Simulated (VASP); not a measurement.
# PtS2 in VASP: single point with PBE+D3(BJ)

Aim: the single point of PtS2 with PBE+D3(BJ).

Everything below comes from runs of VASP 6.6.1. Logs are shortened: lines on timing, memory, paths and dates and some standing lists are left out, and cuts for length are marked.

### 1 The cell of the first run

The cell holds a slab with vacuum, 6 atoms: a = 3.541 Å, b = 3.541 Å, c = 22.468 Å, α = 90.00°, β = 90.00°, γ = 120.00°.

### 2 Single point, PBE+D3(BJ) (layers slid over each other)

INCAR reads:

```
SYSTEM = PtS2
ALGO = Normal
DIPOL = 0.5 0.5 0.393
EDIFF = 1E-6
ENCUT = 400
GGA = PE
GGA_COMPAT = .FALSE.
IDIPOL = 3
ISIF = 2
ISMEAR = 0
IVDW = 12
LASPH = .TRUE.
LCHARG = .FALSE.
LDIPOL = .TRUE.
LREAL = .FALSE.
LWAVE = .FALSE.
NBANDS = 31
NELM = 120
NELMDL = -8
PREC = Accurate
SIGMA = 0.05
```

KPOINTS reads:

```
k-points
0
G
  9 9 1
  0 0 0
```

POSCAR reads:

```
PtS2
1.0
    3.5413053603      0.0000000000      0.0000000000
   -1.7706526802      3.0668604046      0.0000000000
    0.0000000000      0.0000000000     22.4677553664
Pt S
2 4
Direct
    0.0000000000      0.0000000000      0.2555635286
    0.1666666667      0.6666666667      0.5303518901
    0.3333333333      0.6666666667      0.3108400269
    0.6666666667      0.3333333333      0.2002870303
    0.5000000000      1.3333333333      0.5856283884
    0.8333333333      1.0000000000      0.4750753918
```

Potentials or basis: VASP PAW PBE potentials, release 64 (Pt, S).

On the command line:

```sh
$ cat potpaw_PBE.64/Pt/POTCAR potpaw_PBE.64/S/POTCAR > POTCAR
$ mpirun -np 1 vasp_std > vasp.out
```

OUTCAR:

```text
SYSTEM = PtS2
   EDIFF = 1E-6
   ENCUT = 400
   GGA = PE
   ISIF = 2
   ISMEAR = 0
   IVDW = 12
   LASPH = .TRUE.
   LREAL = .FALSE.
   NELM = 120
   NELMDL = -8
   PREC = Accurate
 IVDW          = 12

 ion  position               nearest neighbor table
   1  0.000  0.000  0.256-   3 2.39   4 2.39   4 2.39   3 2.39   4 2.39   3 2.39
   2  0.167  0.667  0.530-   6 2.39   5 2.39   5 2.39   6 2.39   5 2.39   6 2.39
   3  0.333  0.667  0.311-   1 2.39   1 2.39   1 2.39
   4  0.667  0.333  0.200-   1 2.39   1 2.39   1 2.39
   5  0.500  0.333  0.586-   2 2.39   2 2.39   2 2.39
   6  0.833  0.000  0.475-   2 2.39   2 2.39   2 2.39

  LATTYP: Found a hexagonal cell.
 ALAT       =     3.5413053603
 C/A-ratio  =     6.3444840477

  Lattice vectors:

 A1 = (   3.5413053603,   0.0000000000,   0.0000000000)
 A2 = (  -1.7706526802,   3.0668604046,   0.0000000000)
 A3 = (   0.0000000000,   0.0000000000,  22.4677553664)

Analysis of symmetry for initial positions (statically):
=====================================================================
 Subroutine PRICEL returns:
 Original cell was already a primitive cell.

 Routine SETGRP: Setting up the symmetry group for a
 hexagonal supercell.

 Subroutine GETGRP returns: Found  2 space group operations
 (whereof  1 operations were pure point group operations)
 out of a pool of 24 trial point group operations.

The static configuration has the point symmetry C_1 .
 The point group associated with its full space group is S_2 .

Analysis of symmetry for dynamics (positions and initial velocities):
=====================================================================
 Subroutine PRICEL returns:
 Original cell was already a primitive cell.

 Routine SETGRP: Setting up the symmetry group for a
 hexagonal supercell.

 Subroutine GETGRP returns: Found  2 space group operations
 (whereof  1 operations were pure point group operations)
 out of a pool of 24 trial point group operations.

The dynamic configuration has the point symmetry C_1 .
 The point group associated with its full space group is S_2 .

 Subroutine INISYM returns: Found  2 space group operations
 (whereof  1 operations are pure point group operations),
 and found     1 'primitive' translations

----------------------------------------------------------------------------------------

                                     Primitive cell

  volume of cell :     244.0153

  direct lattice vectors                    reciprocal lattice vectors
     3.541305360  0.000000000  0.000000000     0.282381749  0.163033179  0.000000000
    -1.770652680  3.066860405  0.000000000     0.000000000  0.326066357  0.000000000
     0.000000000  0.000000000 22.467755366     0.000000000  0.000000000  0.044508229

  length of vectors
     3.541305360  3.541305360 22.467755366     0.326066357  0.326066357  0.044508229

  position of ions in fractional coordinates (direct lattice)
     0.000000000  0.000000000  0.255563529
     0.166666667  0.666666667  0.530351890
     0.333333333  0.666666667  0.310840027
     0.666666667  0.333333333  0.200287030
     0.500000000  0.333333333  0.585628388
     0.833333333  0.000000000  0.475075392

  ion indices of the primitive-cell ions
   primitive index   ion index
                 1           1
                 2           2
                 3           3
                 4           4
                 5           5
                 6           6

----------------------------------------------------------------------------------------

 KPOINTS: k-points

Automatic generation of k-mesh.
 Grid dimensions read from file:
 generate k-points for:    9    9    1

 Generating k-lattice:

  Cartesian coordinates                     Fractional coordinates (reciprocal lattice)
     0.031375750  0.018114798  0.000000000     0.111111111  0.000000000  0.000000000
     0.000000000  0.036229595  0.000000000     0.000000000  0.111111111  0.000000000
     0.000000000  0.000000000  0.044508229     0.000000000  0.000000000  1.000000000

  Length of vectors
     0.036229595  0.036229595  0.044508229

  Shift w.r.t. Gamma in fractional coordinates (k-lattice)
     0.000000000  0.000000000  0.000000000

 Subroutine IBZKPT returns following result:
 ===========================================

 Found     41 irreducible k-points:

 Following reciprocal coordinates:
            Coordinates               Weight
  0.000000  0.000000  0.000000      1.000000
  0.111111 -0.000000  0.000000      2.000000
  0.000000  0.111111  0.000000      2.000000
 -0.111111  0.111111  0.000000      2.000000
  0.222222 -0.000000  0.000000      2.000000
  0.000000  0.222222  0.000000      2.000000
[... 16 lines left out ...]
  0.333333  0.111111  0.000000      2.000000
 -0.111111  0.444444  0.000000      2.000000
 [... further k-points ...]
   k-points           NKPTS =     41   k-points in BZ     NKDIM =     41   number of bands    NBANDS=     31
   number of dos      NEDOS =    301   number of ions     NIONS =      6
   total plane-waves  NPLWV =  86400
   dimension x,y,z NGX =    24 NGY =   24 NGZ =  150
   dimension x,y,z NGXF=    48 NGYF=   48 NGZF=  300
   ions per type =               2   4
   NGX,Y,Z   is equivalent  to a cutoff of  11.27, 11.27, 11.10 a.u.
   NGXF,Y,Z  is equivalent  to a cutoff of  22.53, 22.53, 22.20 a.u.
 SYSTEM =  PtS2
   PREC   = accura    normal or accurate (medium, high low for compatibility)
   ISTART =      0    job   : 0-new  1-cont  2-samecut
   ICHARG =      2    charge: 1-file 2-atom 10-const
   ISPIN  =      1    spin polarized calculation?
   LNONCOLLINEAR =      F non collinear calculations
   LSORBIT =      F    spin-orbit coupling
   LASPH  =      T    aspherical Exc in radial PAW
   ENCUT  =  400.0 eV  29.40 Ry    5.42 a.u.   5.77  5.77 36.64*2*pi/ulx,y,z
   NELM   =    120;   NELMIN=  2; NELMDL= -8     # of ELM steps
   EDIFF  = 0.1E-05   stopping-criterion for ELM
   LREAL  =      F    real-space projection
   EDIFFG = 0.1E-04   stopping-criterion for IOM
   NSW    =      0    number of steps for IOM
   IBRION =     -1    ionic relax: 0-MD 1-quasi-New 2-CG
   NFREE  =      0    steps in history (QN), initial steepest desc. (CG)
   ISIF   =      2    stress and relaxation
   ISYM   =      2    0-nonsym 1-usesym 2-fastsym
   POTIM  = 0.5000    time-step for ionic-motion
   TEBEG  =    0.0;   TEEND  =   0.0 temperature during run
   PSTRESS=    0.0 pullay stress
   NELECT =      44.0000    total number of electrons
   NUPDOWN=      -1.0000    fix difference up-down
   EMIN   =  10.00;   EMAX   =-10.00  energy-range for DOS
   EFERMI =   0.00;   METHOD = LEGACY
   ISMEAR =     0;   SIGMA  =   0.05  broadening in eV -4-tet -1-fermi 0-gaus
   EFERMI_NEDOS =   21; number of points for ismear=-14 and -15
   IALGO  =     38    algorithm
   IMIX   =      4    mixing-type and parameters
     AMIX     =   0.40;   BMIX     =  1.00
     AMIX_MAG =   1.60;   BMIX_MAG =  1.00
  volume/ion in A,a.u.               =      40.67       274.45
  Fermi-wavevector in a.u.,A,eV,Ry     =   0.924883  1.747775 11.638535  0.855408
  Thomas-Fermi vector in A             =   2.050677
   LORBIT       =      0    0 simple, 1 ext, 2 COOP (PROOUT), +10 PAW based schemes
   GGA     = PE    functional components
   LHFCALC =     F    Hartree Fock is set to
   AEXX    =    0.0000 exact exchange contribution
   IVDW    =    12    specifies the selected vdW correction
   LEPSILON=     F    determine dielectric tensor
   LRPA    =     F    only Hartree local field effects (RPA)
 non-spin polarized calculation
 Gauss-broadening in eV      SIGMA  =   0.05
  energy-cutoff  :      400.00
  volume of cell :      244.02
 maximum number of plane-waves:      4458
   NGX = 11   NGY = 11   NGZ = 73

 dipolmoment           0.000000      0.000000      0.000001 electrons x Angstroem

 number of electron      43.9999985 magnetization

 dipolmoment           0.000000      0.000000     -0.000011 electrons x Angstroem

 Free energy of the ion-electron system (eV)
  ---------------------------------------------------
  ext. energy  EPLUGINS =         0.00000000
  ---------------------------------------------------
  free energy    TOTEN  =       -30.90631409 eV

  energy without entropy =      -30.90631409  energy(sigma->0) =      -30.90631409

 E-fermi :  -0.4783     XC(G=0):  -5.4869

 val. band max:       -0.6941593119   @ k =  -0.2222   0.1111   0.0000
 cond. band min:       0.8665176304   @ k =  -0.2222   0.2222   0.0000
 fundamental gap:      1.5606769423
 Fermi energy:        -0.4783349166

 k-point     1 :       0.0000    0.0000    0.0000
  band No.  band energies     occupation
      1     -14.8985      2.00000
      2     -14.8746      2.00000
      3     -12.7164      2.00000
      4     -12.6574      2.00000
      5      -6.3883      2.00000
      6      -6.3872      2.00000
[... 23 lines left out ...]
     30       5.3387      0.00000
     31       5.5425      0.00000

 k-point     2 :       0.1111   -0.0000    0.0000
  band No.  band energies     occupation
      1     -14.7441      2.00000
      2     -14.7204      2.00000
      3     -12.7455      2.00000
      4     -12.6923      2.00000
      5      -6.3898      2.00000
      6      -6.3689      2.00000
[... 23 lines left out ...]
     30       5.9765      0.00000
     31       5.9865      0.00000

 k-point     3 :       0.0000    0.1111    0.0000
  band No.  band energies     occupation
      1     -14.7442      2.00000
      2     -14.7203      2.00000
      3     -12.7456      2.00000
      4     -12.6921      2.00000
      5      -6.3896      2.00000
      6      -6.3686      2.00000
[... 703 lines left out ...]
     30       6.9635      0.00000
     31       7.3608      0.00000

 k-point    24 :      -0.1111    0.4444    0.0000
  band No.  band energies     occupation
      1     -13.4189      2.00000
      2     -13.4001      2.00000
      3     -12.9284      2.00000
      4     -12.9092      2.00000
      5      -6.7299      2.00000
      6      -6.7030      2.00000
[... 23 lines left out ...]
     30       6.9586      0.00000
     31       7.3316      0.00000

 [... further k-points ...]

------------------------ aborting loop because EDIFF is reached ----------------------------------------

 vacuum level on the upper side and lower side of the slab       (xc-potential included)        -0.167        -0.169

 Edisp (eV)   -1.85305

 E8    (eV) :    -0.7688

  FORCE on cell =-STRESS in cart. coord.  units (eV):
  Direction    XX          YY          ZZ          XY          YZ          ZX
  --------------------------------------------------------------------------------------
  -------------------------------------------------------------------------------------
  Total      -0.47801    -0.46819    -0.83444     0.01051     0.01968     0.03568
  in kB      -3.13855    -3.07411    -5.47881     0.06900     0.12924     0.23428
  external pressure =       -3.90 kB  Pullay stress =        0.00 kB

 VOLUME and BASIS-vectors are now :
 -----------------------------------------------------------------------------
  energy-cutoff  :      400.00
  volume of cell :      244.02
      direct lattice vectors                 reciprocal lattice vectors
     3.541305360  0.000000000  0.000000000     0.282381749  0.163033179  0.000000000
    -1.770652680  3.066860405  0.000000000     0.000000000  0.326066357  0.000000000
     0.000000000  0.000000000 22.467755366     0.000000000  0.000000000  0.044508229

 POSITION                                       TOTAL-FORCE (eV/Angst)
 -----------------------------------------------------------------------------------
      0.00000      0.00000      5.74194        -0.000320      0.003053      0.056041
     -0.59022      2.04457     11.91582         0.000320     -0.003053     -0.056041
     -0.00000      2.04457      6.98388        -0.004165     -0.005089      0.020854
      1.77065      1.02229      4.50000        -0.002080     -0.002267      0.042919
      1.18044      1.02229     13.15776         0.002080      0.002267     -0.042919
      2.95109      0.00000     10.67388         0.004165      0.005089     -0.020854
 -----------------------------------------------------------------------------------
    total drift:                                0.000000      0.000000     -0.000384

  FREE ENERGIE OF THE ION-ELECTRON SYSTEM (eV)
  ---------------------------------------------------
  free  energy   TOTEN  =       -32.7593666420 eV

  energy  without entropy=      -32.7593666420  energy(sigma->0) =      -32.75936664

 vacuum level on the upper side and lower side of the slab         5.311         5.308
```

It took 9.1 min on 1 thread of Intel Xeon 8259CL, shared host; peak memory 0.38 GiB.

What came out:

```yaml
Free_energy: -32.7594 eV
Largest_force: 0.056 eV/Å
Band_gap_on_the_k_mesh: 1.56 eV (least direct gap 1.65 eV)
Dispersion_energy_per_atom: -0.309 eV
```

Forces on the atoms (eV/Å):
```
Pt   0.000  0.003  0.056
Pt   0.000 -0.003 -0.056
S   -0.004 -0.005  0.021
S   -0.002 -0.002  0.043
S    0.002  0.002 -0.043
S    0.004  0.005 -0.021
```

Caveat: the cell differs from its parent crystal (layers slid over each other); spin-orbit coupling is left out, which moves the levels of the heavy elements.
